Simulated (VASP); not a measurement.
Zn:

```
Zn
1.0
     2.67000    0.00000    0.00000
    -1.33500    2.31229    0.00000
     0.00000    0.00000    4.96600
Zn
2
Direct
  0.33333 0.66667 0.25000
  0.66667 0.33333 0.75000
```

* Program: VASP 6.6.1
* Task: relaxation of cell and atoms
* Functional: LDA
* Potentials or basis: VASP PAW LDA potentials, release 64 (Zn)
* Cutoff: 600 eV
* k mesh: 11 × 11 × 5
* Occupations: fermi-dirac, width 0.02 eV
* Spin: no spin polarisation

At the start: pressure -8.7 GPa; volume 15.33 Å³/atom.

Problem. Where does the relaxation end?

Solution. Over 10 steps the energy falls by 66.1 meV/atom and the volume is 13.43 Å³/atom (-12.4 %); space group P6_3/mmc (No. 194, to 0.1 Å) before and after.

Step by step:
| step | energy change (eV) | largest force (eV/Å) | pressure (GPa) | volume (Å³) |
| --- | --- | --- | --- | --- |
| 1 | 0.0000 | 0.0000 | -8.73 | 30.66 |
| 2 | -0.1016 | 0.0000 | 1.07 | 27.10 |
| 3 | -0.1023 | 0.0000 | 0.07 | 27.34 |
| 4 | -0.1070 | 0.0000 | -0.11 | 27.27 |
| 5 | -0.1298 | 0.0000 | -0.23 | 27.04 |
| 6 | -0.1125 | 0.0000 | 2.41 | 26.47 |
| 7 | -0.1322 | 0.0000 | -0.26 | 26.92 |
| 8 | -0.1322 | 0.0000 | -0.42 | 26.93 |
| 9 | -0.1318 | 0.0000 | 0.85 | 26.67 |
| 10 | -0.1323 | 0.0000 | -0.01 | 26.86 |

Final structure:
```
Zn
1.0
     2.62722    0.00000    0.00000
    -1.31361    2.27524    0.00000
     0.00000    0.00000    4.49315
Zn
2
Direct
  0.33333 0.66667 0.25000
  0.66667 0.33333 0.75000
```

Cost: a run of the LDA cell relaxation behind this (2 atoms in its input) took 58 s of wall time on one MPI rank of Intel Xeon 6975P-C (Granite Rapids). Launch command: `mpirun -np 1 vasp_std > vasp.out`. The host was shared with other jobs.
